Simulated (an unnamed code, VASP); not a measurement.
# Two plane-wave programs on Zn

The input INCAR:

```
PREC     = Accurate       # precision mode
ENCUT    = 400            # plane-wave cutoff, eV
EDIFF    = 1E-6           # SCF threshold, eV
ISMEAR   = 0              # smearing method
SIGMA    = 0.1            # smearing width, eV
LREAL    = F              # projectors in reciprocal space
LASPH    = T              # aspherical terms in the spheres
NELM     = 120            # most SCF steps
ALGO     = Normal         # electronic algorithm
ISIF     = 2              # what is computed and relaxed
LWAVE    = F              # write WAVECAR
LCHARG   = F              # write CHGCAR
GGA      = PE             # functional
NBANDS   = 12             # bands
GGA_COMPAT= F
```

The input KPOINTS:

```
regular mesh
0
Gamma
  6 6 6
```

Contents of POSCAR:

```
Zn
1.0
    5.5868200000      0.0000000000      0.0000000000
    0.0000000000      5.5868200000      0.0000000000
   -2.7934100000     -2.7934100000      3.9932000000
Zn
1
Direct
    0.0000000000      0.0000000000      0.0000000000
```

Input for the unnamed code:

```yaml
crystal:
  lattice:
    - [5.58682, 0.0, 0.0]
    - [0.0, 5.58682, 0.0]
    - [-2.79341, -2.79341, 3.9932]
  atoms:
    - { symbol: Zn, position: [0.0, 0.0, 0.0] }
basis:
  ecutwfc: 420
  fft_grid_basis: typed
kpoints:
  mp_grid: { grid: [6, 6, 6] }
hamiltonian:
  xc: pbe
scf:
  occupations: { method: gaussian, width: 0.1 }
output:
  forces: true
  stress: true
  eigenvalues: true
  bader: true
  write_density: true
  volumetric_format: npy
```

Alike in both runs: task single point; functional PBE; k mesh 6 × 6 × 6; occupations gaussian, width 0.1 eV; no spin polarisation.

```csv
,VASP,unnamed code
version,VASP 6.6.1,unnamed code
potentials or method,"VASP PAW PBE potentials, release 64 (Zn), cutoff 400 eV","scalar-relativistic, plane waves, PAW"
valence electrons in the cell,12,12
```

```csv
,VASP,unnamed code,unnamed code less VASP
gap on the k mesh at the Fermi level (eV),3.64,3.64,+0.001
```

Time and hardware:

- unnamed code: 1.3 s of wall time on 2 threads of an AMD EPYC 9R45 (Zen 5), started by `dft run input.yaml --threads 2 --pin off --max-ram 4096MiB --backend cpu --events-out ev --progress --plain --runs-dir out`.

Each time is that of a single run on a host shared with other jobs, which can slow it. A time includes anything else that the run computed. The unnamed code was a development build.
